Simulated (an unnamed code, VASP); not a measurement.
## SnSe in VASP and in the unnamed code

```
Sn Se
1.0
    11.51443    0.00000    0.00000
     0.00000    4.06825    0.00000
     0.00000    0.00000    4.63628
Sn Se
4 4
Direct
  0.11728 0.25000 0.12130
  0.38272 0.75000 0.62130
  0.61728 0.25000 0.37870
  0.88272 0.75000 0.87870
  0.35324 0.25000 0.01561
  0.14676 0.75000 0.51561
  0.85324 0.25000 0.48439
  0.64676 0.75000 0.98439
```

Alike in both runs: functional r2SCAN; k mesh 4 × 8 × 6; occupations fermi-dirac, width 0.02 eV; no spin polarisation.

The unnamed code relaxed the structure, and its values are those at the end. VASP's run is a single point on that final structure, the one shown.

```csv
,VASP,unnamed code
version,VASP 6.6.1,unnamed code
potentials or method,"VASP PAW PBE potentials, release 64 (Sn_d, Se)",PAW plane waves
plane-wave cutoff (eV),550,500
valence electrons in the cell,80,120
```

The unnamed code gave:

| Item | Value |
| --- | --- |
| gap on the k mesh at the Fermi level (eV) | 0.92 |
| pressure (GPa) | 1.2 |
| rms of the force components (eV/Å) | 0.001 |

What did VASP give for the same quantities?

gap on the k mesh at the Fermi level (eV): 0.92; pressure (GPa): 1.2; rms of the force components (eV/Å): 0.010.

VASP's potentials were made for PBE, not for r2SCAN. With one functional, cell and mesh, what is left measures potentials, basis and numerics. VASP's potentials hold 80 valence electrons a cell and the unnamed code's 120, so a difference there can come from the potentials and not from the codes. The unnamed code's warnings: stress scf threshold loose.

Run times:

|  | VASP | unnamed code |
| --- | --- | --- |
| wall time | not given | 6.6 min |
| run on | 1 core | 2 threads |
| processor | Intel Xeon 6975P-C (Granite Rapids) | Intel Xeon Platinum 8488C (Sapphire Rapids) |
| launch command | `mpirun -np 1 vasp_std > vasp.out` | `dft run input.yaml --threads 2 --pin off --max-ram 5632MiB --backend cpu --events-out ev --progress --plain --runs-dir out` |

Each run was timed once on a shared host, so it is rough. The unnamed code's time covers its whole relaxation, of 6 steps. The unnamed code was a development build. These times show the scale of the cost.
